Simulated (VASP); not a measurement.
Runs of VASP 6.6.1 on RaF2. The structure is that of space group Fm-3m (No. 225), or close to it. The cells are those of the table. 

```tsv
level	cell	gap on the mesh (eV)	pressure (GPa)
PBE	a = 4.555 Å, angles 60.0°, 3 atoms	(a)	-0.1
PBEsol	a = 4.555 Å, angles 60.0°, 3 atoms	5.83	(b)
PBE	a = 4.470 Å, angles 60.0°, 3 atoms	6.14	3.1
PBE	a = 4.620 Å, angles 60.0°, 3 atoms	(c)	-2.0
```

Alike in all rows: task single point; potentials or basis VASP PAW PBE potentials, release 64 (Ra_sv, F); no spin polarisation; k mesh 10 × 10 × 10; cutoff (eV) 520; smearing gaussian 0.05 eV.

Task: Estimate the missing entries.

Result: (a) 5.94; (b) -2.7; (c) 5.78.

Caveats: spin-orbit coupling is left out, which moves the levels of the heavy elements; the PAW data sets were made with another functional, which shifts forces and pressure a little (at least some runs); the cell stands under pressure (at least some runs).

A k mesh can miss the band edges, and the runs leave out spin-orbit coupling on Ra.

Wall time of the runs with 3 atoms in the input: PBE single point (3 runs), 68 s to 2.2 min each; PBEsol single point, 95 s. They ran on one MPI rank of AMD EPYC 7R13 (Zen 3). Launch command: `mpirun -np 1 vasp_std > vasp.out`. Each time covers all that its run computed. The hosts were shared with other jobs, which can slow a run.
